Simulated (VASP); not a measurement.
# ZrN: single point with LDA

Crystal: ZrN.

```
Zr N
1.0
     0.00000    2.29751    2.29751
     2.29751    0.00000    2.29751
     2.29751    2.29751    0.00000
Zr N
1 1
Direct
  0.99873 0.00127 0.00127
  0.50827 0.49173 0.49173
```

```
Program             : VASP 6.6.1
Task                : single point
Functional          : LDA
Potentials or basis : VASP PAW LDA potentials, release 64 (Zr_sv, N)
Cutoff              : 600 eV
k mesh              : 16 × 16 × 16
Occupations         : gaussian, width 0.15 eV
Spin                : no spin polarisation
```

```json
{
 "Pressure": "-11.1 GPa",
 "Largest force": "0.433 eV/Å"
}
```

Forces in eV/Å, atoms in the order of the input:
```
Zr  -0.433  0.000  0.000
N    0.433  0.000  0.000
```

Stress tensor (GPa, compression positive):
```
-10.69   0.00   0.00
  0.00 -11.24   0.00
  0.00   0.00 -11.24
```

Levels at points of the mesh, in eV from the Fermi level:
| k point | band 5 | band 6 | band 7 | band 8 | band 9 | band 10 | band 11 | band 12 | band 13 | band 14 |
| --- | --- | --- | --- | --- | --- | --- | --- | --- | --- | --- |
| (0.00, 0.00, 0.00) | -15.99 | -2.64 | -2.64 | -2.64 | -0.42 | -0.38 | -0.38 | 1.55 | 1.59 | 2.93 |
| (0.50, 0.00, 0.00) | -13.75 | -7.61 | -5.64 | -5.64 | 3.00 | 3.05 | 3.07 | 4.76 | 7.64 | 7.69 |
| (0.50, 0.50, 0.00) | -15.43 | -4.51 | -3.64 | -3.12 | -2.94 | 3.35 | 4.52 | 4.52 | 4.98 | 8.99 |
| (0.00, 0.50, 0.50) | -15.43 | -4.50 | -3.47 | -3.11 | -3.11 | 3.34 | 4.52 | 4.52 | 4.96 | 8.83 |

Run time: 2.6 min on 1 thread of Intel Xeon 6975P-C (shared host), peak memory 0.28 GiB.
